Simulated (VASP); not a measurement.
# Ni5C2 in VASP: single point with r2SCAN+rVV10

Aim: the single point of Ni5C2 with r2SCAN+rVV10.

Program: VASP 6.6.1. These are calculated values, not measurements. Logs are shortened: lines on timing, memory, paths and dates and some standing lists are left out, and cuts for length are marked.

### 1 The cell of the first run

The cell holds a slab with vacuum, 7 atoms: a = 2.492 Å, b = 2.492 Å, c = 23.836 Å, α = 90.00°, β = 90.00°, γ = 120.00°.

### 2 Single point, r2SCAN+rVV10, collinear spin, ferromagnetic start

Input file INCAR:

```
SYSTEM = Ni5C2
ALGO = Normal ; BPARAM = 11.95
CPARAM = 0.0093 ; EDIFF = 1E-6
ENCUT = 520 ; ISIF = 2
ISMEAR = -1 ; ISPIN = 2
IVDW_NL = 2 ; LASPH = .True.
LCHARG = .True. ; LELF = .True.
LMAXMIX = 4 ; LMIXTAU = .True.
LORBIT = 11 ; LREAL = .False.
LUSE_VDW = .True. ; LVACPOTAV = .True.
LVHAR = .True. ; LWAVE = .False.
MAGMOM = 1 1 1 1 1 0 0 ; METAGGA = R2SCAN
NELM = 120 ; PREC = Accurate
SIGMA = 0.05
```

Input file KPOINTS:

```
k-points
0
Gamma
  12 12 1
  0 0 0
```

Input file POSCAR:

```
Ni5C2
1.0
    2.4920000000      0.0000000000      0.0000000000
   -1.2460000000      2.1581353062      0.0000000000
    0.0000000000      0.0000000000     23.8360000000
Ni C
5 2
Direct
    0.0000000000      0.0000000000      0.2726967612
    0.3333333333      0.6666666667      0.3580298708
    0.6666666667      0.3333333333      0.4433629804
    0.0000000000      0.0000000000      0.5286960899
    0.3333333333      0.6666666667      0.6140291995
    0.3333333333      0.6666666667      0.7273032388
    0.6666666667      0.3333333333      0.7273032388
```

Potentials or basis: VASP PAW PBE potentials, release 64 (Ni, C).

Started as:

```bash
cat potpaw_PBE.64/Ni/POTCAR potpaw_PBE.64/C/POTCAR > POTCAR
mpirun -np 1 vasp_std > vasp.out
```

OUTCAR:

```text
SYSTEM = Ni5C2
   BPARAM = 11.95
   EDIFF = 1E-6
   ENCUT = 520
   ISIF = 2
   ISMEAR = -1
   ISPIN = 2
   IVDW_NL = 2
   LASPH = .True.
   LORBIT = 11
   LREAL = .False.
   METAGGA = R2SCAN
   NELM = 120
   PREC = Accurate

 ion  position               nearest neighbor table
   1  0.000  0.000  0.273-   2 2.49   2 2.49   2 2.49
   2  0.333  0.667  0.358-   3 2.49   1 2.49   3 2.49   1 2.49   1 2.49   3 2.49
   3  0.667  0.333  0.443-   4 2.49   4 2.49   4 2.49   2 2.49   2 2.49   2 2.49
   4  0.000  0.000  0.529-   3 2.49   3 2.49   3 2.49   5 2.49   5 2.49   5 2.49
   5  0.333  0.667  0.614-   4 2.49   4 2.49   4 2.49
   6  0.333  0.667  0.727-   7 1.44   7 1.44   7 1.44
   7  0.667  0.333  0.727-   6 1.44   6 1.44   6 1.44

  LATTYP: Found a hexagonal cell.
 ALAT       =     2.4920000000
 C/A-ratio  =     9.5650080257

  Lattice vectors:

 A1 = (   2.4920000000,   0.0000000000,   0.0000000000)
 A2 = (  -1.2460000000,   2.1581353062,   0.0000000000)
 A3 = (   0.0000000000,   0.0000000000,  23.8360000000)

Analysis of symmetry for initial positions (statically):
=====================================================================
 Subroutine PRICEL returns:
 Original cell was already a primitive cell.

 Routine SETGRP: Setting up the symmetry group for a
 hexagonal supercell.

 Subroutine GETGRP returns: Found  6 space group operations
 (whereof  6 operations were pure point group operations)
 out of a pool of 24 trial point group operations.

The static configuration has the point symmetry C_3v.

Analysis of symmetry for dynamics (positions and initial velocities):
=====================================================================
 Subroutine PRICEL returns:
 Original cell was already a primitive cell.

 Routine SETGRP: Setting up the symmetry group for a
 hexagonal supercell.

 Subroutine GETGRP returns: Found  6 space group operations
 (whereof  6 operations were pure point group operations)
 out of a pool of 24 trial point group operations.

The dynamic configuration has the point symmetry C_3v.

Analysis of structural, dynamic, and magnetic symmetry:
=====================================================================
 Subroutine PRICEL returns:
 Original cell was already a primitive cell.

 Routine SETGRP: Setting up the symmetry group for a
 hexagonal supercell.

 Subroutine GETGRP returns: Found  6 space group operations
 (whereof  6 operations were pure point group operations)
 out of a pool of 24 trial point group operations.

The overall configuration has the point symmetry C_3v.

 Subroutine INISYM returns: Found  6 space group operations
 (whereof  6 operations are pure point group operations),
 and found     1 'primitive' translations

----------------------------------------------------------------------------------------

                                     Primitive cell

  volume of cell :     128.1918

  direct lattice vectors                    reciprocal lattice vectors
     2.492000000  0.000000000  0.000000000     0.401284109  0.231681488  0.000000000
    -1.246000000  2.158135306  0.000000000     0.000000000  0.463362977  0.000000000
     0.000000000  0.000000000 23.836000000     0.000000000  0.000000000  0.041953348

  length of vectors
     2.492000000  2.492000000 23.836000000     0.463362977  0.463362977  0.041953348

  position of ions in fractional coordinates (direct lattice)
     0.000000000  0.000000000  0.272696761
     0.333333333  0.666666667  0.358029871
     0.666666667  0.333333333  0.443362980
     0.000000000  0.000000000  0.528696090
     0.333333333  0.666666667  0.614029200
     0.333333333  0.666666667  0.727303239
     0.666666667  0.333333333  0.727303239

  ion indices of the primitive-cell ions
   primitive index   ion index
                 1           1
                 2           2
                 3           3
                 4           4
                 5           5
                 6           6
[... 33 lines left out ...]
  0.250000  0.000000  0.000000      6.000000
  0.333333  0.000000  0.000000      6.000000
  0.416667  0.000000  0.000000      6.000000
[... 11 lines left out ...]
  0.333333  0.250000  0.000000     12.000000
  0.333333  0.333333  0.000000      2.000000
   k-points           NKPTS =     19   k-points in BZ     NKDIM =     19   number of bands    NBANDS=     37
   number of dos      NEDOS =    301   number of ions     NIONS =      7
   total plane-waves  NPLWV =  72000
   dimension x,y,z NGX =    20 NGY =   20 NGZ =  180
   dimension x,y,z NGXF=    40 NGYF=   40 NGZF=  360
   ions per type =               5   2
   NGX,Y,Z   is equivalent  to a cutoff of  13.34, 13.34, 12.55 a.u.
   NGXF,Y,Z  is equivalent  to a cutoff of  26.68, 26.68, 25.11 a.u.
 SYSTEM =  Ni5C2
   PREC   = accura    normal or accurate (medium, high low for compatibility)
   ISTART =      0    job   : 0-new  1-cont  2-samecut
   ICHARG =      2    charge: 1-file 2-atom 10-const
   ISPIN  =      2    spin polarized calculation?
   LNONCOLLINEAR =      F non collinear calculations
   LSORBIT =      F    spin-orbit coupling
   LASPH  =      T    aspherical Exc in radial PAW
   ENCUT  =  520.0 eV  38.22 Ry    6.18 a.u.   4.63  4.63 44.32*2*pi/ulx,y,z
   NELM   =    120;   NELMIN=  2; NELMDL= -5     # of ELM steps
   EDIFF  = 0.1E-05   stopping-criterion for ELM
   LREAL  =      F    real-space projection
   EDIFFG = 0.1E-04   stopping-criterion for IOM
   NSW    =      0    number of steps for IOM
   IBRION =     -1    ionic relax: 0-MD 1-quasi-New 2-CG
   NFREE  =      0    steps in history (QN), initial steepest desc. (CG)
   ISIF   =      2    stress and relaxation
   ISYM   =      2    0-nonsym 1-usesym 2-fastsym
   POTIM  = 0.5000    time-step for ionic-motion
   TEBEG  =    0.0;   TEEND  =   0.0 temperature during run
   PSTRESS=    0.0 pullay stress
   NELECT =      58.0000    total number of electrons
   NUPDOWN=      -1.0000    fix difference up-down
   EMIN   =  10.00;   EMAX   =-10.00  energy-range for DOS
   EFERMI =   0.00;   METHOD = LEGACY
   ISMEAR =    -1;   SIGMA  =   0.05  broadening in eV -4-tet -1-fermi 0-gaus
   EFERMI_NEDOS =   21; number of points for ismear=-14 and -15
   IALGO  =     38    algorithm
   IMIX   =      4    mixing-type and parameters
     AMIX     =   0.40;   BMIX     =  1.00
     AMIX_MAG =   1.60;   BMIX_MAG =  1.00
  volume/ion in A,a.u.               =      18.31       123.58
  Fermi-wavevector in a.u.,A,eV,Ry     =   1.256794  2.374996 21.490830  1.579531
  Thomas-Fermi vector in A             =   2.390485
   LORBIT       =     11    0 simple, 1 ext, 2 COOP (PROOUT), +10 PAW based schemes
   METAGGA = R2SCAN    functional components
   LHFCALC =     F    Hartree Fock is set to
   AEXX    =    0.0000 exact exchange contribution
   IVDW_NL    =     2    kernel type
   BPARAM     =11.9500
   IVDW    =     0    specifies the selected vdW correction
   LEPSILON=     F    determine dielectric tensor
   LRPA    =     F    only Hartree local field effects (RPA)
 spin polarized calculation
  energy-cutoff  :      520.00
  volume of cell :      128.19
 maximum number of plane-waves:      3486
 NGX is ok and might be reduce to    20
   NGX =  9   NGY =  9   NGZ = 89

 number of electron      58.0000000 magnetization       3.7750008

 Free energy of the ion-electron system (eV)
  ---------------------------------------------------
  ext. energy  EPLUGINS =         0.00000000
  ---------------------------------------------------
  free energy    TOTEN  =       -76.60528479 eV

  energy without entropy =      -76.56563778  energy(sigma->0) =      -76.58546128

 E-fermi :   2.8827     XC(G=0):  -8.2393

 val. band max:        2.8785918530   @ k =   0.1667   0.0833   0.0000
 cond. band min:       2.8972820787   @ k =   0.1667   0.0000   0.0000
 fundamental gap:      0.0186902257
 Fermi energy:         2.8827136793

 spin component 1

 k-point     1 :       0.0000    0.0000    0.0000
  band No.  band energies     occupation
      1     -18.5091      1.00000
      2      -6.4800      1.00000
      3      -6.0933      1.00000
      4      -5.1599      1.00000
      5      -3.7829      1.00000
      6      -2.7153      1.00000
[... 749 lines left out ...]
     36       8.6877      0.00000
     37       9.8283      0.00000
 Fermi energy:         2.8827136793

 spin component 2

 k-point     1 :       0.0000    0.0000    0.0000
  band No.  band energies     occupation
      1     -18.5059      1.00000
      2      -6.6100      1.00000
      3      -6.2662      1.00000
      4      -5.3928      1.00000
      5      -3.9323      1.00000
      6      -2.5766      1.00000
[... 749 lines left out ...]
     36       8.9933      0.00000
     37      10.2111      0.00000

------------------------ aborting loop because EDIFF is reached ----------------------------------------

  FORCE on cell =-STRESS in cart. coord.  units (eV):
  Direction    XX          YY          ZZ          XY          YZ          ZX
  --------------------------------------------------------------------------------------
  -------------------------------------------------------------------------------------
  Total       -5.3565107     -5.3565107     -3.0733137      0.0000000     -0.0000000      0.0000000
  in kB      -66.9472086    -66.9472086    -38.4111568      0.0000000     -0.0000000      0.0000000
  external PRESSURE =     -57.4351914 kB  Pullay stress =       0.0000000 kB

 VOLUME and BASIS-vectors are now :
 -----------------------------------------------------------------------------
  energy-cutoff  :      520.00
  volume of cell :      128.19
      direct lattice vectors                 reciprocal lattice vectors
     2.492000000  0.000000000  0.000000000     0.401284109  0.231681488  0.000000000
    -1.246000000  2.158135306  0.000000000     0.000000000  0.463362977  0.000000000
     0.000000000  0.000000000 23.836000000     0.000000000  0.000000000  0.041953348

 POSITION                                       TOTAL-FORCE (eV/Angst)
 -----------------------------------------------------------------------------------
      0.00000      0.00000      6.50000         0.000000     -0.000000      0.396300
     -0.00000      1.43876      8.53400        -0.000000      0.000000     -0.168793
      1.24600      0.71938     10.56800         0.000000     -0.000000      0.012183
      0.00000      0.00000     12.60200         0.000000     -0.000000      0.157331
     -0.00000      1.43876     14.63600         0.000000     -0.000000     -0.325612
     -0.00000      1.43876     17.33600         0.000000     -0.000000     -0.077556
      1.24600      0.71938     17.33600         0.000000     -0.000000      0.006146
 -----------------------------------------------------------------------------------
    total drift:                                0.000007     -0.000004      0.008183

  FREE ENERGIE OF THE ION-ELECTRON SYSTEM (eV)
  ---------------------------------------------------
  free  energy   TOTEN  =       -76.6052847899 eV

  energy  without entropy=      -76.5656377783  energy(sigma->0) =      -76.58546128

 total charge

# of ion       s       p       d       tot
------------------------------------------
    1        0.504   0.399   8.295   9.198
    2        0.509   0.516   8.290   9.316
    3        0.511   0.513   8.322   9.346
    4        0.508   0.519   8.284   9.311
    5        0.499   0.411   8.328   9.238
    6        0.866   1.751   0.000   2.617
    7        0.869   1.736   0.000   2.605
--------------------------------------------------
tot          4.265   5.845  41.520  51.631

 magnetization (x)

# of ion       s       p       d       tot
------------------------------------------
    1       -0.007  -0.039   0.849   0.802
    2       -0.007  -0.045   0.871   0.819
    3       -0.014  -0.048   0.747   0.685
    4       -0.007  -0.043   0.885   0.835
    5       -0.006  -0.040   0.801   0.754
    6       -0.002  -0.021   0.000  -0.023
    7        0.003   0.023   0.000   0.026
--------------------------------------------------
tot         -0.041  -0.214   4.153   3.898
```

Wall time 41 min (1 thread of Intel Xeon Platinum 8488C (Sapphire Rapids), shared host); peak memory 0.72 GiB.

What came out:

* Free energy: -76.6053 eV
* Largest force: 0.396 eV/Å
* Net moment: 3.78 μB per cell
* Site moments: Ni +0.80, +0.82, +0.69, +0.83, +0.75; C -0.02, +0.03 μB
* Valence electrons inside the program's atomic spheres: Ni 9.20, 9.32, 9.35, 9.31, 9.24; C 2.62, 2.60

Forces in eV/Å, atoms in the order of the input:
```
Ni   0.000  0.000  0.396
Ni   0.000  0.000 -0.169
Ni   0.000  0.000  0.012
Ni   0.000  0.000  0.157
Ni   0.000  0.000 -0.326
C    0.000  0.000 -0.078
C    0.000  0.000  0.006
```

Caveat: the PAW data sets were made with another functional, which shifts forces and pressure a little.
